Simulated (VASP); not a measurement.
# Al3Ni3N: single point with PBEsol

System: Al3Ni3N, a slab with vacuum.

```
Ni Al N
1.0
     2.86217    0.00000    0.00000
     0.00000    2.86217    0.00000
     0.00000    0.00000   26.15541
Ni Al N
3 3 1
Cartesian
  1.4311 1.4311 8.5000
  1.4311 1.4311 11.3622
  1.4311 1.4311 14.2837
  0.0000 0.0000 9.9311
  0.0000 0.0000 12.7964
  0.0000 0.0000 15.6270
  0.0000 0.9541 17.1235
```

```
Program             : VASP 6.6.1
Task                : single point
Functional          : PBEsol
Potentials or basis : VASP PAW PBE potentials, release 64 (Ni, Al, N)
Cutoff              : 520 eV
k mesh              : 10 × 10 × 1
Occupations         : fermi-dirac, width 0.1 eV
Spin                : no spin polarisation
```

- Largest force: 2.085 eV/Å
- Band gap on the k mesh: zero (bands 22 and 23 overlap by 0.63 eV)

Forces on the atoms (eV/Å):
```
Ni   0.000  0.001  0.729
Ni   0.000 -0.018  0.331
Ni   0.000  0.060 -1.024
Al   0.000 -0.001 -1.001
Al   0.000 -0.029  0.035
Al   0.000 -1.872  0.917
N    0.000  1.857  0.013
```

Levels at points of the mesh, in eV from the Fermi level:
| k point | band 18 | band 19 | band 20 | band 21 | band 22 | band 23 | band 24 | band 25 | band 26 | band 27 |
| --- | --- | --- | --- | --- | --- | --- | --- | --- | --- | --- |
| (0.00, 0.00, 0.00) | -0.90 | -0.83 | -0.64 | -0.56 | 0.38 | 0.74 | 0.85 | 3.04 | 4.79 | 5.82 |
| (0.50, 0.00, 0.00) | -1.10 | -0.88 | -0.79 | -0.75 | -0.74 | -0.24 | -0.10 | 0.78 | 2.21 | 3.55 |
| (0.00, 0.50, 0.00) | -1.10 | -0.93 | -0.79 | -0.75 | -0.72 | -0.22 | 0.66 | 1.19 | 2.31 | 3.20 |
| (0.50, 0.50, 0.00) | -1.04 | -0.82 | -0.47 | -0.19 | 0.12 | 0.63 | 1.61 | 2.09 | 2.43 | 2.57 |

Wall time 12 min on 1 thread of Intel(R) Xeon(R) 6975P-C (Granite Rapids) (shared host), peak memory 0.44 GiB.

Caveat: the PAW data sets were made with another functional, which shifts forces and pressure a little; the run has no spin polarisation. Spin polarisation is off, so any magnetic state and its effect on volume and gap are missing.
